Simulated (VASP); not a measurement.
# Ta4S in VASP: notebook

The runs below take Ta4S through single point, relaxation of the atoms, with PBE.

Everything below comes from runs of VASP 6.6.1. Logs are shortened: lines on timing, memory, paths and dates and some standing lists are left out, and cuts for length are marked.

## (1) The cell of the first run

The cell holds a slab with vacuum, 5 atoms: a = 3.319 Å, b = 3.319 Å, c = 20.300 Å, α = 90.00°, β = 90.00°, γ = 90.00°.

## (2) Single point, PBE

File INCAR:

```
SYSTEM = Ta4S
ALGO     = Normal         ! electronic algorithm
DIPOL    = 0.5 0.5 0.354
EDIFF    = 1E-6           ! SCF threshold, eV
ENCUT    = 400            ! plane-wave cutoff, eV
GGA      = PE             ! functional
GGA_COMPAT= .False.      
IDIPOL   = 3            
ISIF     = 2              ! what is computed and relaxed
ISMEAR   = 0              ! smearing method
LASPH    = .True.         ! aspherical terms in the spheres
LCHARG   = .False.        ! write CHGCAR
LDIPOL   = .True.       
LREAL    = .False.        ! projectors in reciprocal space
LWAVE    = .False.        ! write WAVECAR
NBANDS   = 33             ! bands
NELM     = 120            ! most SCF steps
NELMDL   = -8           
PREC     = Accurate       ! precision mode
SIGMA    = 0.1            ! smearing width, eV
```

File KPOINTS:

```
Automatic mesh
0
Gamma
  8 8 1
  0.5 0.5 0
```

File POSCAR:

```
Ta4S
1.0
    3.3189671341      0.0000000000      0.0000000000
    0.0000000000      3.3189671341      0.0000000000
    0.0000000000      0.0000000000     20.2996559613
Ta S
4 1
Direct
    0.5000000000      0.5000000000      0.1970476745
    0.0000000000      0.0000000000      0.2787970189
    0.5000000000      0.5000000000      0.3599139055
    0.0000000000      0.0000000000      0.4334879359
    0.3750000000      0.3750000000      0.5025284374
```

Potentials or basis: VASP PAW PBE potentials, release 64 (Ta_pv, S).

Command:

```sh
$ cat potpaw_PBE.64/Ta_pv/POTCAR potpaw_PBE.64/S/POTCAR > POTCAR
$ mpirun -np 1 vasp_std > vasp.out
```

OUTCAR:

```text
SYSTEM = Ta4S
   EDIFF = 1E-6
   ENCUT = 400
   GGA = PE
   ISIF = 2
   ISMEAR = 0
   LASPH = .True.
   LREAL = .False.
   NELM = 120
   NELMDL = -8
   PREC = Accurate

 ion  position               nearest neighbor table
   1  0.500  0.500  0.197-   2 2.87   2 2.87   2 2.87   2 2.87   3 3.31
   2  0.000  0.000  0.279-   3 2.87   3 2.87   3 2.87   3 2.87   1 2.87   1 2.87   1 2.87   1 2.87
                             4 3.14
   3  0.500  0.500  0.360-   4 2.78   4 2.78   4 2.78   4 2.78   2 2.87   2 2.87   2 2.87   2 2.87
                             5 2.95   1 3.31
   4  0.000  0.000  0.433-   5 2.25   3 2.78   3 2.78   3 2.78   3 2.78   5 2.80   5 2.80   2 3.14

   5  0.375  0.375  0.503-   4 2.25   4 2.80   4 2.80   3 2.95

  LATTYP: Found a simple tetragonal cell.
 ALAT       =     3.3189671341
 C/A-ratio  =     6.1162569984

  Lattice vectors:

 A1 = (   3.3189671341,   0.0000000000,   0.0000000000)
 A2 = (   0.0000000000,   3.3189671341,   0.0000000000)
 A3 = (   0.0000000000,   0.0000000000,  20.2996559613)

Analysis of symmetry for initial positions (statically):
=====================================================================
 Subroutine PRICEL returns:
 Original cell was already a primitive cell.

 Routine SETGRP: Setting up the symmetry group for a
 simple tetragonal supercell.

 Subroutine GETGRP returns: Found  2 space group operations
 (whereof  2 operations were pure point group operations)
 out of a pool of 16 trial point group operations.

The static configuration has the point symmetry C_1h.

Analysis of symmetry for dynamics (positions and initial velocities):
=====================================================================
 Subroutine PRICEL returns:
 Original cell was already a primitive cell.

 Routine SETGRP: Setting up the symmetry group for a
 simple tetragonal supercell.

 Subroutine GETGRP returns: Found  2 space group operations
 (whereof  2 operations were pure point group operations)
 out of a pool of 16 trial point group operations.

The dynamic configuration has the point symmetry C_1h.

 Subroutine INISYM returns: Found  2 space group operations
 (whereof  2 operations are pure point group operations),
 and found     1 'primitive' translations

----------------------------------------------------------------------------------------

                                     Primitive cell

  volume of cell :     223.6117

  direct lattice vectors                    reciprocal lattice vectors
     3.318967134  0.000000000  0.000000000     0.301298555  0.000000000  0.000000000
     0.000000000  3.318967134  0.000000000     0.000000000  0.301298555  0.000000000
     0.000000000  0.000000000 20.299655961     0.000000000  0.000000000  0.049261919

  length of vectors
     3.318967134  3.318967134 20.299655961     0.301298555  0.301298555  0.049261919

  position of ions in fractional coordinates (direct lattice)
     0.500000000  0.500000000  0.197047674
     0.000000000  0.000000000  0.278797019
     0.500000000  0.500000000  0.359913906
     0.000000000  0.000000000  0.433487936
     0.375000000  0.375000000  0.502528437

  ion indices of the primitive-cell ions
   primitive index   ion index
                 1           1
                 2           2
                 3           3
                 4           4
                 5           5

----------------------------------------------------------------------------------------

 KPOINTS: Automatic mesh

Automatic generation of k-mesh.
 Grid dimensions read from file:
 generate k-points for:    8    8    1

 Generating k-lattice:

  Cartesian coordinates                     Fractional coordinates (reciprocal lattice)
     0.037662319  0.000000000  0.000000000     0.125000000  0.000000000  0.000000000
     0.000000000  0.037662319  0.000000000     0.000000000  0.125000000  0.000000000
     0.000000000  0.000000000  0.049261919     0.000000000  0.000000000  1.000000000

  Length of vectors
     0.037662319  0.037662319  0.049261919

  Shift w.r.t. Gamma in fractional coordinates (k-lattice)
     0.500000000  0.500000000  0.000000000

 Subroutine IBZKPT returns following result:
 ===========================================

 Found     20 irreducible k-points:

 Following reciprocal coordinates:
            Coordinates               Weight
  0.062500  0.062500  0.000000      2.000000
 -0.062500  0.062500  0.000000      2.000000
  0.187500  0.062500  0.000000      4.000000
 -0.062500  0.187500  0.000000      4.000000
  0.312500  0.062500  0.000000      4.000000
 -0.062500  0.312500  0.000000      4.000000
[... 12 lines left out ...]
  0.437500  0.437500  0.000000      2.000000
 -0.437500  0.437500  0.000000      2.000000
   k-points           NKPTS =     20   k-points in BZ     NKDIM =     20   number of bands    NBANDS=     33
   number of dos      NEDOS =    301   number of ions     NIONS =      5
   total plane-waves  NPLWV =  80640
   dimension x,y,z NGX =    24 NGY =   24 NGZ =  140
   dimension x,y,z NGXF=    48 NGYF=   48 NGZF=  280
   ions per type =               4   1
   NGX,Y,Z   is equivalent  to a cutoff of  12.02, 12.02, 11.47 a.u.
   NGXF,Y,Z  is equivalent  to a cutoff of  24.04, 24.04, 22.93 a.u.
 SYSTEM =  Ta4S
   PREC   = accura    normal or accurate (medium, high low for compatibility)
   ISTART =      0    job   : 0-new  1-cont  2-samecut
   ICHARG =      2    charge: 1-file 2-atom 10-const
   ISPIN  =      1    spin polarized calculation?
   LNONCOLLINEAR =      F non collinear calculations
   LSORBIT =      F    spin-orbit coupling
   LASPH  =      T    aspherical Exc in radial PAW
   ENCUT  =  400.0 eV  29.40 Ry    5.42 a.u.   5.41  5.41 33.10*2*pi/ulx,y,z
   NELM   =    120;   NELMIN=  2; NELMDL= -8     # of ELM steps
   EDIFF  = 0.1E-05   stopping-criterion for ELM
   LREAL  =      F    real-space projection
   EDIFFG = 0.1E-04   stopping-criterion for IOM
   NSW    =      0    number of steps for IOM
   IBRION =     -1    ionic relax: 0-MD 1-quasi-New 2-CG
   NFREE  =      0    steps in history (QN), initial steepest desc. (CG)
   ISIF   =      2    stress and relaxation
   ISYM   =      2    0-nonsym 1-usesym 2-fastsym
   POTIM  = 0.5000    time-step for ionic-motion
   TEBEG  =    0.0;   TEEND  =   0.0 temperature during run
   PSTRESS=    0.0 pullay stress
   NELECT =      50.0000    total number of electrons
   NUPDOWN=      -1.0000    fix difference up-down
   EMIN   =  10.00;   EMAX   =-10.00  energy-range for DOS
   EFERMI =   0.00;   METHOD = LEGACY
   ISMEAR =     0;   SIGMA  =   0.10  broadening in eV -4-tet -1-fermi 0-gaus
   EFERMI_NEDOS =   21; number of points for ismear=-14 and -15
   IALGO  =     38    algorithm
   IMIX   =      4    mixing-type and parameters
     AMIX     =   0.40;   BMIX     =  1.00
     AMIX_MAG =   1.60;   BMIX_MAG =  1.00
  volume/ion in A,a.u.               =      44.72       301.80
  Fermi-wavevector in a.u.,A,eV,Ry     =   0.993650  1.877726 13.433572  0.987340
  Thomas-Fermi vector in A             =   2.125546
   LORBIT       =      0    0 simple, 1 ext, 2 COOP (PROOUT), +10 PAW based schemes
   GGA     = PE    functional components
   LHFCALC =     F    Hartree Fock is set to
   AEXX    =    0.0000 exact exchange contribution
   IVDW    =     0    specifies the selected vdW correction
   LEPSILON=     F    determine dielectric tensor
   LRPA    =     F    only Hartree local field effects (RPA)
 non-spin polarized calculation
 Gauss-broadening in eV      SIGMA  =   0.10
  energy-cutoff  :      400.00
  volume of cell :      223.61
 maximum number of plane-waves:      4102
 NGX is ok and might be reduce to    24

 dipolmoment           0.000000      0.000000     -0.004892 electrons x Angstroem

 number of electron      50.0000004 magnetization

 dipolmoment           0.000000      0.000000      0.030161 electrons x Angstroem

 Free energy of the ion-electron system (eV)
  ---------------------------------------------------
  ext. energy  EPLUGINS =         0.00000000
  ---------------------------------------------------
  free energy    TOTEN  =       -50.09393991 eV

  energy without entropy =      -50.07365539  energy(sigma->0) =      -50.08379765

 E-fermi :  -0.0064     XC(G=0):  -5.8025

 val. band max:       -0.0114643460   @ k =   0.0625   0.0625   0.0000
 cond. band min:       0.0377441669   @ k =  -0.0625   0.0625   0.0000
 fundamental gap:      0.0492085129
 Fermi energy:        -0.0063566942

 k-point     1 :       0.0625    0.0625    0.0000
  band No.  band energies     occupation
      1     -34.9815      2.00000
      2     -34.7957      2.00000
      3     -34.7914      2.00000
      4     -34.6782      2.00000
      5     -34.6448      2.00000
      6     -34.6237      2.00000
[... 25 lines left out ...]
     32       2.3281      0.00000
     33       2.8292      0.00000

 k-point     2 :      -0.0625    0.0625    0.0000
  band No.  band energies     occupation
      1     -34.9816      2.00000
      2     -34.7940      2.00000
      3     -34.7933      2.00000
      4     -34.6792      2.00000
      5     -34.6439      2.00000
      6     -34.6232      2.00000
[... 25 lines left out ...]
     32       2.2867      0.00000
     33       2.5902      0.00000

 k-point     3 :       0.1875    0.0625    0.0000
  band No.  band energies     occupation
      1     -34.9887      2.00000
      2     -34.8555      2.00000
      3     -34.7800      2.00000
      4     -34.7419      2.00000
      5     -34.6491      2.00000
      6     -34.6283      2.00000
[... 25 lines left out ...]
     32       2.6937      0.00000
     33       2.8633      0.00000

 k-point     4 :      -0.0625    0.1875    0.0000
  band No.  band energies     occupation
      1     -34.9888      2.00000
      2     -34.8552      2.00000
      3     -34.7808      2.00000
      4     -34.7438      2.00000
      5     -34.6462      2.00000
      6     -34.6284      2.00000
[... 25 lines left out ...]
     32       2.7272      0.00000
     33       2.7863      0.00000

 k-point     5 :       0.3125    0.0625    0.0000
  band No.  band energies     occupation
      1     -35.0037      2.00000
      2     -34.9394      2.00000
      3     -34.8369      2.00000
      4     -34.7575      2.00000
      5     -34.6849      2.00000
      6     -34.5905      2.00000
[... 460 lines left out ...]
 k-point    18 :      -0.3125    0.4375    0.0000
  band No.  band energies     occupation
      1     -34.9837      2.00000
      2     -34.9719      2.00000
      3     -34.9035      2.00000
      4     -34.8788      2.00000
      5     -34.8252      2.00000
      6     -34.5730      2.00000
[... 25 lines left out ...]
     32       3.4608      0.00000
     33       3.6465      0.00000

 k-point    19 :       0.4375    0.4375    0.0000
  band No.  band energies     occupation
      1     -34.9914      2.00000
      2     -34.9912      2.00000
      3     -34.9157      2.00000
      4     -34.9055      2.00000
      5     -34.8750      2.00000
      6     -34.5407      2.00000
[... 25 lines left out ...]
     32       3.4820      0.00000
     33       3.7758      0.00000

 k-point    20 :      -0.4375    0.4375    0.0000
  band No.  band energies     occupation
      1     -34.9924      2.00000
      2     -34.9915      2.00000
      3     -34.9133      2.00000
      4     -34.9066      2.00000
      5     -34.8752      2.00000
      6     -34.5399      2.00000
[... 25 lines left out ...]
     32       3.7153      0.00000
     33       3.8430      0.00000

------------------------ aborting loop because EDIFF is reached ----------------------------------------

 vacuum level on the upper side and lower side of the slab       (xc-potential included)         0.009        -0.508

  FORCE on cell =-STRESS in cart. coord.  units (eV):
  Direction    XX          YY          ZZ          XY          YZ          ZX
  --------------------------------------------------------------------------------------
  -------------------------------------------------------------------------------------
  Total       -0.3010344     -0.3010344     -0.5712247      2.8802454      2.8252629      2.8252629
  in kB       -2.1569102     -2.1569102     -4.0928229     20.6369490     20.2429993     20.2429999
  external PRESSURE =      -2.8022144 kB  Pullay stress =       0.0000000 kB

 VOLUME and BASIS-vectors are now :
 -----------------------------------------------------------------------------
  energy-cutoff  :      400.00
  volume of cell :      223.61
      direct lattice vectors                 reciprocal lattice vectors
     3.318967134  0.000000000  0.000000000     0.301298555  0.000000000  0.000000000
     0.000000000  3.318967134  0.000000000     0.000000000  0.301298555  0.000000000
     0.000000000  0.000000000 20.299655961     0.000000000  0.000000000  0.049261919

 POSITION                                       TOTAL-FORCE (eV/Angst)
 -----------------------------------------------------------------------------------
      1.65948      1.65948      4.00000         0.106048      0.106048      1.052652
      0.00000      0.00000      5.65948         0.077021      0.077021     -0.928092
      1.65948      1.65948      7.30613        -0.500782     -0.500782     -1.064186
      0.00000      0.00000      8.79966        -1.700769     -1.700769      0.918519
      1.24461      1.24461     10.20115         2.018482      2.018482      0.021107
 -----------------------------------------------------------------------------------
    total drift:                                0.000064      0.000064     -0.000559

  FREE ENERGIE OF THE ION-ELECTRON SYSTEM (eV)
  ---------------------------------------------------
  free  energy   TOTEN  =       -50.0939399072 eV

  energy  without entropy=      -50.0736553861  energy(sigma->0) =      -50.08379765

 vacuum level on the upper side and lower side of the slab         4.349         3.798
```

It took 4.4 min on 1 thread of Intel Xeon (Emerald Rapids), shared host; peak memory 0.3 GiB.

Results:

```
Free energy            : -50.0939 eV
Largest force          : 2.855 eV/Å
Band gap on the k mesh : zero (bands 25 and 26 overlap by 0.40 eV)
```

Forces in eV/Å, atoms in the order of the input:
```
Ta   0.106  0.106  1.053
Ta   0.077  0.077 -0.928
Ta  -0.501 -0.501 -1.064
Ta  -1.701 -1.701  0.919
S    2.018  2.018  0.021
```

Levels at points of the mesh, in eV from the Fermi level:
| k point | band 23 | band 24 | band 25 | band 26 | band 27 | band 28 |
| --- | --- | --- | --- | --- | --- | --- |
| (0.06, 0.06, 0.00) | -0.19 | -0.01 | 0.31 | 0.40 | 0.63 | 0.82 |

Caveat: spin-orbit coupling is left out, which moves the levels of the heavy elements.

## (3) Relaxation of the atoms, PBE

File INCAR:

```
SYSTEM = Ta4S
PREC = Accurate ; ENCUT = 520
EDIFF = 1E-7 ; ISMEAR = 0
SIGMA = 0.1 ; LREAL = .False.
LASPH = .True. ; NELM = 80
ALGO = Fast ; ISIF = 2
LWAVE = .False. ; LCHARG = .False.
LDIPOL = .True. ; IDIPOL = 3
DIPOL = 0.5 0.5 0.362 ; GGA = PE
IBRION = 2 ; NSW = 36
EDIFFG = -0.025
```

File KPOINTS:

```
regular mesh
0
Gamma
  8 8 1
  0 0 0
```

File POSCAR:

```
Ta4S
1.0
    3.3189671341      0.0000000000      0.0000000000
    0.0000000000      3.3189671341      0.0000000000
    0.0000000000      0.0000000000     20.2996559613
Ta S
4 1
Selective dynamics
Direct
    0.5000000000      0.5000000000      0.1970476745  F F F
    0.0000000000      0.0000000000      0.2787970189  F F F
    0.5000000000      0.5000000000      0.3599139055  F F F
    0.0000000000      0.0000000000      0.4334879359  F F F
    0.1250000000      0.1250000000      0.5418641568  F F T
```

Potentials or basis: VASP PAW PBE potentials, release 64 (Ta_pv, S).

Command:

```sh
$ cat potpaw_PBE.64/Ta_pv/POTCAR potpaw_PBE.64/S/POTCAR > POTCAR
$ mpirun -np 1 vasp_std > vasp.out
```

It took 16 min on 1 thread of Oxide Virtual Turin-like, shared host; peak memory 0.4 GiB.

The run converged. Its results:

```
Free energy               : -48.6986 eV
Energy gained by relaxing : 2.3 meV/atom
Ionic steps               : 3
Band gap on the k mesh    : zero (bands 25 and 26 overlap by 0.95 eV)
```

The path:
```tsv
step	energy change (eV)	largest force on free atoms (eV/Å)	pressure (GPa)
1	0.0000	0.5515	-1.20
2	-0.0101	0.2009	-0.92
3	-0.0115	0.0014	-0.76
```

Final structure:
```yaml
crystal:
  lattice:
    - [3.31897, 0.00000, 0.00000]
    - [0.00000, 3.31897, 0.00000]
    - [0.00000, 0.00000, 20.29966]
  atoms:
    - { symbol: Ta, position: [0.50000, 0.50000, 0.19705] }
    - { symbol: Ta, position: [0.00000, 0.00000, 0.27880] }
    - { symbol: Ta, position: [0.50000, 0.50000, 0.35991] }
    - { symbol: Ta, position: [0.00000, 0.00000, 0.43349] }
    - { symbol: S, position: [0.12500, 0.12500, 0.53988] }
```

Levels at points of the mesh, in eV from the Fermi level:
```
           k point  band 22  band 23  band 24  band 25  band 26  band 27  band 28  band 29
(0.00, 0.00, 0.00)    -0.19    -0.03     0.29     0.41     0.41     0.65     1.05     1.12
(0.50, 0.00, 0.00)    -1.07    -0.90    -0.08     0.33     0.42     0.96     1.00     1.14
(0.50, 0.50, 0.00)    -1.43    -1.26    -1.08    -0.18     0.00     2.01     2.02     2.38
```

Caveat: spin-orbit coupling is left out, which moves the levels of the heavy elements.

The gap in the log of VASP goes by the Fermi energy; the results here count the filled bands.